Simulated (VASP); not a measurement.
A run of VASP 6.6.1:

INCAR

```
SYSTEM = BaO
PREC     = Accurate       ! precision mode
ENCUT    = 520            ! plane-wave cutoff, eV
EDIFF    = 1E-6           ! SCF threshold, eV
ISMEAR   = -1             ! smearing method
SIGMA    = 0.02           ! smearing width, eV
LREAL    = .False.        ! projectors in reciprocal space
LASPH    = .True.         ! aspherical terms in the spheres
NELM     = 200            ! most SCF steps
ALGO     = Normal         ! electronic algorithm
ISIF     = 2              ! what is computed and relaxed
LWAVE    = .False.        ! write WAVECAR
LCHARG   = .False.        ! write CHGCAR
MAGMOM   = 0 0 0 0 0 0    ! initial moments
LORBIT   = 11             ! projections on sites
LSORBIT  = .True.         ! spin-orbit coupling
GGA_COMPAT= .False.      
LORBMOM  = .True.       
LDIPOL   = .True.       
IDIPOL   = 3            
DIPOL    = 0.5 0.5 0.500
GGA      = PE             ! functional
NBANDS   = 28             ! bands
NELMDL   = -8
```

The input KPOINTS:

```
regular mesh
0
Gamma
  9 9 1
  0 0 0
```

File POSCAR:

```
BaO
1.0
    4.2888673707      0.0000000000      0.0000000000
   -2.1444336854      3.7142680965      0.0000000000
    0.0000000000      0.0000000000     16.0000000000
Ba O
1 1
Direct
    0.3333333333      0.6666666667      0.4999992905
    0.6666666667      0.3333333333      0.5000007095
```

Potentials or basis: VASP PAW PBE potentials, release 64 (Ba_sv, O).

The run is started by

```sh
$ cat potpaw_PBE.64/Ba_sv/POTCAR potpaw_PBE.64/O/POTCAR > POTCAR
$ mpirun -np 1 vasp_ncl > vasp.out
```

Hardware: 1 thread of Oxide Virtual Turin-like Processor, on a shared host.

Q: How long does it take, and how much memory?

A: Wall time 14 min on 1 thread of Oxide Virtual Turin-like Processor (shared host), peak memory 0.91 GiB. Counts: scf iterations 26, k points 19.
